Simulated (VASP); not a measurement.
# Ga (Cmce) in VASP: further runs, part 2 of 2

VASP 6.6.1. The steps go on from the part before.

**3. Relaxation of shape and atoms at fixed volume, r2SCAN (19.22 Å³/atom)**

Input file POSCAR:

```
Ga
1.0
    2.2478050797     -3.7947291739      0.0000000000
    2.2478050797      3.7947291739      0.0000000000
    0.0000000000      0.0000000000      4.5066808014
Ga
4
Direct
    0.8437909453      0.1562090547      0.0837293125
    0.6562090547      0.3437909453      0.5837293125
    0.1562090547      0.8437909453      0.9162706875
    0.3437909453      0.6562090547      0.4162706875
```

Input file INCAR.step1:

```
SYSTEM = Ga
  ALGO = Normal
  EDIFF = 1E-4
  ENCUT = 600
  GGA = PE
  ISMEAR = 0
  KPAR = 4
  LASPH = .TRUE.
  LCHARG = .FALSE.
  LREAL = .FALSE.
  LWAVE = .TRUE.
  NELM = 60
  PREC = Accurate
  SIGMA = 0.05
```

Input file INCAR.step2:

```
SYSTEM = Ga
  ALGO = Normal
  EDIFF = 1E-6
  EDIFFG = -0.01
  ENCUT = 600
  IBRION = 2
  ISIF = 4
  ISMEAR = 0
  ISTART = 1
  KPAR = 4
  LASPH = .TRUE.
  LCHARG = .FALSE.
  LMIXTAU = .TRUE.
  LREAL = .FALSE.
  LWAVE = .FALSE.
  METAGGA = R2SCAN
  NELM = 60
  NSW = 60
  PREC = Accurate
  SIGMA = 0.05
```

Input file KPOINTS:

```
k-points
0
G
  10 10 10
  0 0 0
```

Potentials or basis: VASP PAW PBE potentials, release 64 (Ga_d).

Launch:

```bash
> cat potpaw_PBE.64/Ga_d/POTCAR > POTCAR
> cp INCAR.step1 INCAR
> mpirun -np 4 vasp_std > vasp.out
> cp INCAR.step2 INCAR
> mpirun -np 4 vasp_std > vasp.out
```

OUTCAR:

```text
SYSTEM = Ga
   EDIFF = 1E-6
   EDIFFG = -0.01
   ENCUT = 600
   IBRION = 2
   ISIF = 4
   ISMEAR = 0
   ISTART = 1
   LASPH = .TRUE.
   LREAL = .FALSE.
   METAGGA = R2SCAN
   NELM = 60
   NSW = 60
   PREC = Accurate

 ion  position               nearest neighbor table
   1  0.844  0.156  0.084-   3 2.49   2 2.67   2 2.67   4 2.70   4 2.70   3 2.77   3 2.77
   2  0.656  0.344  0.584-   4 2.49   1 2.67   1 2.67   3 2.70   3 2.70   4 2.77   4 2.77
   3  0.156  0.844  0.916-   1 2.49   4 2.67   4 2.67   2 2.70   2 2.70   1 2.77   1 2.77
   4  0.344  0.656  0.416-   2 2.49   3 2.67   3 2.67   1 2.70   1 2.70   2 2.77   2 2.77

  LATTYP: Found a base centered orthorhombic cell.
 ALAT       =     4.4956101594
 B/A-ratio  =     1.6881931659
 C/A-ratio  =     1.0024625449

  Lattice vectors:

 A1 = (   2.2478050797,  -3.7947291739,   0.0000000000)
 A2 = (   2.2478050797,   3.7947291739,   0.0000000000)
 A3 = (   0.0000000000,   0.0000000000,   4.5066808014)

Analysis of symmetry for initial positions (statically):
=====================================================================
 Subroutine PRICEL returns:
 Original cell was already a primitive cell.

 Routine SETGRP: Setting up the symmetry group for a
 base centered orthorhombic supercell.

[... 180 lines left out ...]
  -------------------------------------------------------------------------------------
  Total       -0.0406118      0.0950986     -0.0287761      0.0000000     -0.0000000      0.0000000
  in kB       -0.8463245      1.9817948     -0.5996762      0.0000000     -0.0000000      0.0000000
  external PRESSURE =       0.1785980 kB  Pullay stress =       0.0000000 kB
[... 177 lines left out ...]
--------------------------------------- Ionic step        6  -------------------------------------------

 number of electron      52.0000013 magnetization

 Free energy of the ion-electron system (eV)
  ---------------------------------------------------
  ext. energy  EPLUGINS =         0.00000000
  ---------------------------------------------------
  free energy    TOTEN  =       -45.77007281 eV

  energy without entropy =      -45.76908314  energy(sigma->0) =      -45.76957798

 E-fermi :   5.0402     XC(G=0): -11.7584

 val. band max:        5.0330324701   @ k =  -0.2000   0.1000   0.2000
 cond. band min:       5.0435903524   @ k =   0.0000   0.0000   0.5000
 fundamental gap:      0.0105578823
 Fermi energy:         5.0401910684

 k-point     1 :       0.0000    0.0000    0.0000
  band No.  band energies     occupation
      1     -10.6212      2.00000
      2     -10.6137      2.00000
      3     -10.5758      2.00000
      4     -10.5591      2.00000
      5     -10.5380      2.00000
      6     -10.5174      2.00000
[... 805 lines left out ...]
     30       7.7591      0.00000
     31       9.9061      0.00000

 [... further k-points ...]

------------------------ aborting loop because EDIFF is reached ----------------------------------------

  FORCE on cell =-STRESS in cart. coord.  units (eV):
  Direction    XX          YY          ZZ          XY          YZ          ZX
  --------------------------------------------------------------------------------------
  -------------------------------------------------------------------------------------
  Total       -0.0216330     -0.0425719     -0.0283367      0.0000000      0.0000000      0.0000000
  in kB       -0.4508178     -0.8871721     -0.5905192      0.0000000      0.0000000      0.0000000
  external PRESSURE =      -0.6428364 kB  Pullay stress =       0.0000000 kB
[... 19 lines left out ...]
  FREE ENERGIE OF THE ION-ELECTRON SYSTEM (eV)
  ---------------------------------------------------
  free  energy   TOTEN  =       -45.7700728129 eV

  energy  without entropy=      -45.7690831372  energy(sigma->0) =      -45.76957798

 reached required accuracy - stopping structural energy minimisation
```

OUTCAR.step1:

```text
SYSTEM = Ga
   EDIFF = 1E-4
   ENCUT = 600
   GGA = PE
   ISMEAR = 0
   LASPH = .TRUE.
   LREAL = .FALSE.
   NELM = 60
[... 1046 lines left out ...]
      2.24781     -1.18554      2.63068         0.000000      0.025882     -0.003394
      2.24781      2.60919      4.12934         0.000000      0.025882      0.003394
      2.24781      1.18554      1.87600         0.000000     -0.025882      0.003394
 -----------------------------------------------------------------------------------
    total drift:                               -0.000000      0.000000      0.000000

  FREE ENERGIE OF THE ION-ELECTRON SYSTEM (eV)
  ---------------------------------------------------
  free  energy   TOTEN  =       -11.5830490863 eV

  energy  without entropy=      -11.5820112718  energy(sigma->0) =      -11.58253018
```

OSZICAR.step1:

```text
N       E                     dE             d eps       ncg     rms          rms(c)
DAV:   1     0.368593950126E+03    0.36859E+03   -0.28420E+04 11705   0.346E+03
DAV:   2     0.311149556114E+02   -0.33748E+03   -0.33214E+03 11819   0.596E+02
DAV:   3    -0.104315155344E+02   -0.41546E+02   -0.41112E+02 12981   0.160E+02
DAV:   4    -0.116528529565E+02   -0.12213E+01   -0.12139E+01 13043   0.314E+01
DAV:   5    -0.116797232210E+02   -0.26870E-01   -0.26862E-01 13875   0.466E+00    0.255E+00
DAV:   6    -0.115994467127E+02    0.80277E-01   -0.21962E-01 13912   0.677E+00    0.140E+00
DAV:   7    -0.115839325503E+02    0.15514E-01   -0.62276E-02 15929   0.288E+00    0.315E-01
DAV:   8    -0.115828784754E+02    0.10541E-02   -0.14772E-02 12694   0.144E+00    0.483E-02
DAV:   9    -0.115830400183E+02   -0.16154E-03   -0.10440E-03 13041   0.367E-01    0.258E-02
DAV:  10    -0.115830490863E+02   -0.90680E-05   -0.20726E-04  8879   0.176E-01
   1 F= -.11583049E+02 E0= -.11582530E+02  d E =-.103781E-02
```

Run time: 33 min. Hardware: 4 MPI ranks of Intel Xeon Platinum 8259CL at 2.50GHz (Skylake/Cascade Lake), shared host; peak memory 0.52 GiB.

What came out:

```
Free energy                  : -45.7701 eV
Energy gained by relaxing    : 0.1 meV/atom
Ionic steps                  : 6
Pressure after relaxing      : -0.1 GPa
Largest force after relaxing : 0.007 eV/Å
Band gap on the k mesh       : zero (bands 26 and 27 overlap by 1.30 eV)
```

Forces on the atoms (eV/Å):
```
Ga   0.000  0.004  0.006
Ga   0.000 -0.004  0.006
Ga   0.000 -0.004 -0.006
Ga   0.000  0.004 -0.006
```

The path:
```
step  energy change (eV)  largest force (eV/Å)  pressure (GPa)  volume (Å³)
   1              0.0000                0.0241            0.02        76.88
   2             -0.0002                0.0196           -0.04        76.88
   3             -0.0003                0.0128           -0.06        76.88
   4             -0.0003                0.0115           -0.07        76.88
   5             -0.0003                0.0107           -0.06        76.88
   6             -0.0003                0.0074           -0.06        76.88
```

Final structure:
```
CELL_PARAMETERS angstrom
2.24550 -3.80212 0.00000
2.24550 3.80212 0.00000
0.00000 0.00000 4.50254
ATOMIC_POSITIONS crystal
Ga 0.84420 0.15580 0.08434
Ga 0.65580 0.34420 0.58434
Ga 0.15580 0.84420 0.91566
Ga 0.34420 0.65580 0.41566
```

Caveat: the PAW data sets were made with another functional, which shifts forces and pressure a little.

**4. Relaxation of shape and atoms at fixed volume, r2SCAN (19.60 Å³/atom)**

This run uses another cell than the first one, of 19.60 Å³/atom.

Input file POSCAR:

```
Ga
1.0
    2.2604215385     -3.8249079236      0.0000000000
    2.2604215385      3.8249079236      0.0000000000
    0.0000000000      0.0000000000      4.5350907660
Ga
4
Direct
    0.8440116205      0.1559883795      0.0839872895
    0.6559883795      0.3440116205      0.5839872895
    0.1559883795      0.8440116205      0.9160127105
    0.3440116205      0.6559883795      0.4160127105
```

Input file INCAR.step1:

```
PREC = Accurate
ENCUT = 600
ISMEAR = 0
SIGMA = 0.05
LREAL = False
LASPH = True
NELM = 100
GGA = PE
ALGO = Normal
EDIFF = 1E-4
LWAVE = True
LCHARG = False
KPAR = 4
```

Input file INCAR.step2:

```
PREC = Accurate
ENCUT = 600
EDIFF = 1E-6
ISMEAR = 0
SIGMA = 0.05
LREAL = False
LASPH = True
NELM = 100
ALGO = Normal
ISIF = 4
LWAVE = False
LCHARG = False
METAGGA = R2SCAN
LMIXTAU = True
IBRION = 2
NSW = 60
EDIFFG = -0.01
ISTART = 1
KPAR = 4
```

Input file KPOINTS:

```
regular mesh
0
Gamma
  10 10 10
```

Potentials or basis: VASP PAW PBE potentials, release 64 (Ga_d).

Launch:

```bash
> cat potpaw_PBE.64/Ga_d/POTCAR > POTCAR
> cp INCAR.step1 INCAR
> mpirun -np 4 vasp_std > vasp.out
> cp INCAR.step2 INCAR
> mpirun -np 4 vasp_std > vasp.out
```

OUTCAR:

```text
PREC = Accurate
   ENCUT = 600
   EDIFF = 1E-6
   ISMEAR = 0
   LREAL = False
   LASPH = True
   NELM = 100
   ISIF = 4
   METAGGA = R2SCAN
   IBRION = 2
   NSW = 60
   EDIFFG = -0.01
   ISTART = 1

 ion  position               nearest neighbor table
   1  0.844  0.156  0.084-   3 2.51   2 2.69   2 2.69   4 2.72   4 2.72   3 2.79   3 2.79
   2  0.656  0.344  0.584-   4 2.51   1 2.69   1 2.69   3 2.72   3 2.72   4 2.79   4 2.79
   3  0.156  0.844  0.916-   1 2.51   4 2.69   4 2.69   2 2.72   2 2.72   1 2.79   1 2.79
   4  0.344  0.656  0.416-   2 2.51   3 2.69   3 2.69   1 2.72   1 2.72   2 2.79   2 2.79

  LATTYP: Found a base centered orthorhombic cell.
 ALAT       =     4.5208430770
 B/A-ratio  =     1.6921215174
 C/A-ratio  =     1.0031515558

  Lattice vectors:

 A1 = (   2.2604215385,  -3.8249079236,   0.0000000000)
 A2 = (   2.2604215385,   3.8249079236,   0.0000000000)
 A3 = (   0.0000000000,   0.0000000000,   4.5350907660)

Analysis of symmetry for initial positions (statically):
=====================================================================
 Subroutine PRICEL returns:
 Original cell was already a primitive cell.

 Routine SETGRP: Setting up the symmetry group for a
 base centered orthorhombic supercell.

 Subroutine GETGRP returns: Found  8 space group operations
 (whereof  4 operations were pure point group operations)
 out of a pool of  8 trial point group operations.

The static configuration has the point symmetry C_2h.
 The point group associated with its full space group is D_2h.

Analysis of symmetry for dynamics (positions and initial velocities):
=====================================================================
 Subroutine PRICEL returns:
 Original cell was already a primitive cell.

 Routine SETGRP: Setting up the symmetry group for a
 base centered orthorhombic supercell.

 Subroutine GETGRP returns: Found  8 space group operations
 (whereof  4 operations were pure point group operations)
 out of a pool of  8 trial point group operations.
[... 127 lines left out ...]
  volume/ion in A,a.u.               =      19.60       132.30
  Fermi-wavevector in a.u.,A,eV,Ry     =   1.427580  2.697735 27.728468  2.037985
  Thomas-Fermi vector in A             =   2.547734
   LORBIT       =      0    0 simple, 1 ext, 2 COOP (PROOUT), +10 PAW based schemes
   METAGGA = R2SCAN    functional components
   LHFCALC =     F    Hartree Fock is set to
   AEXX    =    0.0000 exact exchange contribution
   IVDW    =     0    specifies the selected vdW correction
   LEPSILON=     F    determine dielectric tensor
   LRPA    =     F    only Hartree local field effects (RPA)
 conjugate gradient relaxation of ions
 non-spin polarized calculation
 Gauss-broadening in eV      SIGMA  =   0.05
  energy-cutoff  :      600.00
  volume of cell :       78.42
 maximum number of plane-waves:      2640
   NGX = 17   NGY = 17   NGZ = 19

 number of electron      52.0000008 magnetization

 Free energy of the ion-electron system (eV)
  ---------------------------------------------------
  ext. energy  EPLUGINS =         0.00000000
  ---------------------------------------------------
  free energy    TOTEN  =       -45.76434452 eV

  energy without entropy =      -45.76354370  energy(sigma->0) =      -45.76394411

 E-fermi :   4.8598     XC(G=0): -11.6472

 val. band max:        4.8536744385   @ k =  -0.2000   0.2000   0.2000
 cond. band min:       4.8683092617   @ k =  -0.2000   0.2000   0.4000
 fundamental gap:      0.0146348231
 Fermi energy:         4.8597751289

 k-point     1 :       0.0000    0.0000    0.0000
  band No.  band energies     occupation
      1     -10.7654      2.00000
      2     -10.7575      2.00000
      3     -10.7215      2.00000
      4     -10.7060      2.00000
      5     -10.6863      2.00000
      6     -10.6661      2.00000
[... 805 lines left out ...]
     30       7.5499      0.00000
     31       9.6989      0.00000

 [... further k-points ...]

------------------------ aborting loop because EDIFF is reached ----------------------------------------

  FORCE on cell =-STRESS in cart. coord.  units (eV):
  Direction    XX          YY          ZZ          XY          YZ          ZX
  --------------------------------------------------------------------------------------
  -------------------------------------------------------------------------------------
  Total       -0.5420258     -0.6192417     -0.5823442      0.0000000     -0.0000000      0.0000000
  in kB      -11.0739909    -12.6515682    -11.8977253      0.0000000     -0.0000000      0.0000000
  external PRESSURE =     -11.8744281 kB  Pullay stress =       0.0000000 kB

 VOLUME and BASIS-vectors are now :
 -----------------------------------------------------------------------------
  energy-cutoff  :      600.00
  volume of cell :       78.42
      direct lattice vectors                 reciprocal lattice vectors
     2.260421539 -3.824907924  0.000000000     0.221197680 -0.130722101  0.000000000
     2.260421539  3.824907924  0.000000000     0.221197680  0.130722101  0.000000000
     0.000000000  0.000000000  4.535090766     0.000000000  0.000000000  0.220502753

 POSITION                                       TOTAL-FORCE (eV/Angst)
 -----------------------------------------------------------------------------------
      2.26042     -2.63163      0.38089         0.000000      0.003179      0.006233
      2.26042     -1.19328      2.64844         0.000000     -0.003179      0.006233
      2.26042      2.63163      4.15420         0.000000     -0.003179     -0.006233
      2.26042      1.19328      1.88666         0.000000      0.003179     -0.006233
 -----------------------------------------------------------------------------------
    total drift:                                0.000000     -0.000000      0.000000

  FREE ENERGIE OF THE ION-ELECTRON SYSTEM (eV)
  ---------------------------------------------------
  free  energy   TOTEN  =       -45.7643445239 eV

  energy  without entropy=      -45.7635436990  energy(sigma->0) =      -45.76394411

 reached required accuracy - stopping structural energy minimisation
```

OUTCAR.step1:

```text
PREC = Accurate
   ENCUT = 600
   ISMEAR = 0
   LREAL = False
   LASPH = True
[... 1047 lines left out ...]
      2.26042     -2.63163      0.38089         0.000000     -0.005341     -0.009943
      2.26042     -1.19328      2.64844         0.000000      0.005341     -0.009943
      2.26042      2.63163      4.15420         0.000000      0.005341      0.009943
      2.26042      1.19328      1.88666         0.000000     -0.005341      0.009943
 -----------------------------------------------------------------------------------
    total drift:                                0.000000     -0.000000      0.000000

  FREE ENERGIE OF THE ION-ELECTRON SYSTEM (eV)
  ---------------------------------------------------
  free  energy   TOTEN  =       -11.6087548550 eV

  energy  without entropy=      -11.6078271915  energy(sigma->0) =      -11.60829102
```

Run time: 8.7 min. Hardware: 4 MPI ranks of Intel Xeon Platinum 8259CL at 2.50GHz (Skylake/Cascade Lake), shared host; peak memory 0.51 GiB.

Results:

```yaml
Free_energy: -45.7643 eV
Pressure_after_relaxing: -1.2 GPa
Largest_force_after_relaxing: 0.007 eV/Å
Band_gap_on_the_k_mesh: zero (bands 26 and 27 overlap by 1.29 eV)
```

Forces on the atoms (eV/Å):
```
Ga   0.000  0.003  0.006
Ga   0.000 -0.003  0.006
Ga   0.000 -0.003 -0.006
Ga   0.000  0.003 -0.006
```

Final structure:
```yaml
crystal:
  lattice:
    - [2.26042, -3.82491, 0.00000]
    - [2.26042, 3.82491, 0.00000]
    - [0.00000, 0.00000, 4.53509]
  atoms:
    - { symbol: Ga, position: [0.84401, 0.15599, 0.08399] }
    - { symbol: Ga, position: [0.65599, 0.34401, 0.58399] }
    - { symbol: Ga, position: [0.15599, 0.84401, 0.91601] }
    - { symbol: Ga, position: [0.34401, 0.65599, 0.41601] }
```

Levels at points of the mesh, in eV from the Fermi level:
```
           k point  band 24  band 25  band 26  band 27  band 28  band 29
(0.00, 0.00, 0.00)    -1.85    -1.67    -0.77     0.99     1.20     1.22
(0.50, 0.00, 0.00)    -3.53    -1.47    -1.47     0.94     0.94     4.41
(0.50, 0.50, 0.00)    -3.43    -1.75    -1.61     1.19     1.39     3.61
(0.00, 0.00, 0.50)    -0.05    -0.02    -0.02     0.07     0.07     2.23
(0.50, 0.00, 0.50)    -6.50    -1.60    -1.60     0.76     0.76     7.57
(0.50, 0.50, 0.50)    -5.49    -1.33    -1.33    -0.87    -0.87     7.08
```

Caveat: the relaxation stopped at its first step, so nothing moved; the PAW data sets were made with another functional, which shifts forces and pressure a little.

**5. Overview**

| cell | gap on the mesh (eV) | pressure (GPa) | largest force (eV/Å) |
| --- | --- | --- | --- |
| relaxed from a = 4.410, b = 4.410, c = 4.506 Å, angles 90.0, 90.0, 118.7°, 4 atoms, atomic positions A | none | 0.1 | 0.02 |
| relaxed from a = 4.411, b = 4.411, c = 4.507 Å, angles 90.0, 90.0, 118.7°, 4 atoms, atomic positions A | none | -0.1 | 0.01 |
| relaxed from a = 4.443, b = 4.443, c = 4.535 Å, angles 90.0, 90.0, 118.8°, 4 atoms, atomic positions B | none | -1.2 | 0.01 |

Alike in all rows: task relaxation of shape and atoms at fixed volume; level r2SCAN; potentials or basis VASP PAW PBE potentials, release 64 (Ga_d); no spin polarisation; k mesh 10 × 10 × 10; cutoff (eV) 600; smearing gaussian 0.05 eV.

Caveats: the PAW data sets were made with another functional, which shifts forces and pressure a little; the relaxation stopped at its first step, so nothing moved (at least some runs).

Total energies depend on the potentials used, so only differences within one code and one set of settings carry meaning.
